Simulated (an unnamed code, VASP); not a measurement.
## ScFeC4N4 in VASP and in the unnamed code

```xyz
10
Lattice="5.9612 0.0000 0.0000 0.0000 5.9612 0.0000 0.0000 0.0000 5.9612" Properties=species:S:1:pos:R:3 pbc="T T T"
Sc    2.9806    2.9806    2.9806
Fe    0.0000    0.0000    0.0000
C     1.0966    1.0966    1.0966
C     1.0966    4.8646    4.8646
C     4.8646    1.0966    4.8646
C     4.8646    4.8646    1.0966
N     1.7805    1.7805    1.7805
N     1.7805    4.1808    4.1808
N     4.1808    1.7805    4.1808
N     4.1808    4.1808    1.7805
```

Alike in both runs: functional PBE; k mesh 6 × 6 × 6; occupations gaussian, width 0.02 eV; collinear spin.

The unnamed code relaxed the structure, and its values are those at the end. VASP's run is a single point on that final structure, the one shown.

|  | VASP | unnamed code |
| --- | --- | --- |
| version | VASP 6.6.1 | unnamed code |
| potentials or method | VASP PAW PBE potentials, release 64 (Sc_sv, Fe, C, N) | scalar-relativistic, plane waves, PAW |
| plane-wave cutoff (eV) | 520 | 420 |
| valence electrons in the cell | 55 | 63 |

VASP gave:

```
gap on the k mesh at the Fermi level (eV)                     : 0.73
least direct gap on the mesh (eV)                             : 0.73
pressure (GPa)                                                : 0.5
rms of the force components (eV/Å)                            : 0.132
net moment per atom (μB)                                      : 0.30
size of the moment on the site where the two differ most (μB) : 2.21
```

Which values does the unnamed code return?

gap on the k mesh at the Fermi level (eV): 0.73; least direct gap on the mesh (eV): 0.73; pressure (GPa): 0.0; rms of the force components (eV/Å): 0.003; net moment per atom (μB): 0.30; size of the moment on the site where the two differ most (μB): 1.88.

Site moments also hang on the region over which each program counts them. One of these differences is far larger than is usual between the two programs; its cause wasn't traced. VASP's potentials hold 55 valence electrons a cell and the unnamed code's 63, so a difference there can come from the potentials and not from the codes.

Noted on VASP's run: the standard files for N, O and F lose accuracy on very short bonds.

How long it took:

|  | VASP | unnamed code |
| --- | --- | --- |
| wall time | not given | 6.5 min |
| run on | 1 core | 1 thread |
| processor | Intel Xeon 8259CL | Arm Neoverse N1 |
| launch command | `mpirun -np 1 vasp_std > vasp.out` | `dft run input.yaml --threads 1 --pin off --max-ram 2560MiB --backend cpu --events-out ev --progress --plain --runs-dir out` |

Each time is that of a single run on a shared host, so it is rough. The unnamed code's time covers its whole relaxation, of 4 steps. The unnamed code was a development build.
